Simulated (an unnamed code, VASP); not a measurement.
# One calculation of Si, two programs

```xyz
2
Lattice="3.7080 0.0000 0.0000 -1.8540 3.2112 0.0000 0.0000 0.0000 28.0000" Properties=species:S:1:pos:R:3 pbc="T T T"
Si    0.0000    2.1408   14.5000
Si    1.8540    1.0704   13.5000
```

Alike in both runs: task single point; functional LDA; k mesh 15 × 15 × 1; occupations gaussian, width 0.1 eV; no spin polarisation.

|  | VASP | unnamed code |
| --- | --- | --- |
| version | VASP 6.6.1 | unnamed code |
| potentials or method | VASP PAW LDA potentials, release 64 (Si), cutoff 520 eV | scalar-relativistic, plane waves, PAW |
| valence electrons in the cell | 8 | 8 |

|  | VASP | unnamed code | unnamed code less VASP |
| --- | --- | --- | --- |
| gap on the k mesh at the Fermi level (eV) | none | none | - |
| rms of the force components (eV/Å) | 1.075 | 1.084 | +0.0086 |

LDA's correlation is that of Perdew and Zunger in VASP and of Perdew and Wang (1992) in the unnamed code. Atom by atom the forces differ by 0.009 eV/Å (rms over components). A gap of «none» marks a metal or a gap that the smearing closes.

Cost of the runs:

- unnamed code: 5.6 s of wall time on 1 thread of an Arm Neoverse V1, started by `dft run input.yaml --threads 1 --pin off --max-ram 3072MiB --backend cpu --events-out ev --progress --plain --runs-dir out`.

Each run was timed once on a host shared with other jobs, which can slow it. A time includes anything else that the run computed. The unnamed code was a development build.
